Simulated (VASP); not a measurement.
The system is CaO.

```xyz
2
Lattice="0.0000 2.5728 2.6067 2.5728 0.0000 2.6067 2.5728 2.5728 0.0000" Properties=species:S:1:pos:R:3 pbc="T T T"
Ca    0.0000    0.0000    0.0000
O     1.2864    1.2864    1.3034
```

This cell differs from its parent crystal: biaxial xy strain -1.3%.

Program: VASP 6.6.1. Alike in all runs: task single point; potentials or basis VASP PAW PBE potentials, release 64 (Ca_sv, O); no spin polarisation; cell as given; cutoff (eV) 520.

Problem. Order these runs on this cell by their band gap on the k mesh, lowest first.
A. level r2SCAN; k mesh 8 × 8 × 8; smearing gaussian 0.01 eV
B. level HSE06; k mesh 6 × 6 × 6; smearing gaussian 0.01 eV; grid for exact exchange (PRECFOCK) Normal; share of exact exchange 0.25; screening parameter 0.2079 1/Å
C. level PBE; k mesh 8 × 8 × 8; smearing fermi-dirac 0.02 eV

Solution. C (3.41 eV), A (3.81 eV), B (4.80 eV).

Caveats: the structure was generated, so it needn't be the stable form of CaO.

A k mesh can miss the band edges.

Run times: 3 timed runs behind this (inputs of 2 atoms) took 30 s to 2.1 h of wall time each, on one MPI rank of AMD EPYC 7R43 (Zen 3) or Intel Xeon Platinum 8488C (Sapphire Rapids). The hosts were shared with other jobs.
